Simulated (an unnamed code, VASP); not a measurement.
# Two plane-wave programs on CsBr

Contents of INCAR:

```
PREC = Accurate
ENCUT = 520
EDIFF = 1E-7
ISMEAR = 0
SIGMA = 0.02
LREAL = False
LASPH = True
NELM = 100
ALGO = Normal
ISIF = 2
LWAVE = False
LCHARG = False
GGA = PS
NBANDS = 15
```

Contents of KPOINTS:

```
Automatic mesh
0
Gamma
  6 6 6
```

File POSCAR:

```
CsBr
1.0
    4.3667911000      0.0000000000      0.2571600000
    0.0000000000      4.1371900800      0.0000000000
    0.2571600000      0.0000000000      4.5094291800
Cs Br
1 1
Direct
    0.0000000000     -0.0233317779      0.0000000000
    0.5000000000      0.5233317779      0.5000000000
```

Input for the unnamed code:

```yaml
crystal:
  lattice:
    - [4.3667911, 0.0, 0.25716]
    - [0.0, 4.13719008, 0.0]
    - [0.25716, 0.0, 4.50942918]
  atoms:
    - { symbol: Cs, position: [0.0, -0.0233317779, 0.0] }
    - { symbol: Br, position: [0.5, 0.5233317779, 0.5] }
basis:
  ecutwfc: 420
kpoints:
  mp_grid: { grid: [6, 6, 6] }
hamiltonian:
  xc: pbesol
scf:
  occupations: { method: gaussian, width: 0.02 }
output:
  forces: true
  stress: true
  eigenvalues: true
  write_density: true
  write_potential: true
  elf: true
  volumetric_format: npy
```

Alike in both runs: task single point; functional PBEsol; k mesh 6 × 6 × 6; occupations gaussian, width 0.02 eV; no spin polarisation.

|  | VASP | unnamed code |
| --- | --- | --- |
| version | VASP 6.6.1 | unnamed code |
| potentials or method | VASP PAW PBE potentials, release 64 (Cs_sv, Br), cutoff 520 eV | scalar-relativistic, plane waves, PAW |
| valence electrons in the cell | 16 | 16 |

VASP gave:

- gap on the k mesh at the Fermi level (eV): 3.98
- least direct gap on the mesh (eV): 4.01
- pressure (GPa): -0.3
- traceless stress, the component that is largest in VASP (GPa): 0.98
- rms of the force components (eV/Å): 0.080

Which values does the unnamed code return?

gap on the k mesh at the Fermi level (eV): 3.99; least direct gap on the mesh (eV): 4.02; pressure (GPa): -0.4; traceless stress, the component that is largest in VASP (GPa): 0.98; rms of the force components (eV/Å): 0.078.

VASP's potentials were made for PBE, not for PBEsol. Atom by atom the forces differ by 0.002 eV/Å (rms over components).

Neither program's run includes spin-orbit coupling.

Cost of the runs:

|  | unnamed code | VASP |
| --- | --- | --- |
| wall time | 19 s | not given |
| run on | 1 thread | 1 core |
| processor | not recorded | Intel Xeon 8259CL |
| launch command | `dft run input.yaml --threads 1 --pin off --max-ram 1331MiB --backend cpu --events-out ev --progress --plain --runs-dir out` | `mpirun -np 1 vasp_std > vasp.out` |

Each run was timed once on a shared host, so it is rough. A run may also have computed things that aren't shown. The unnamed code was a development build.
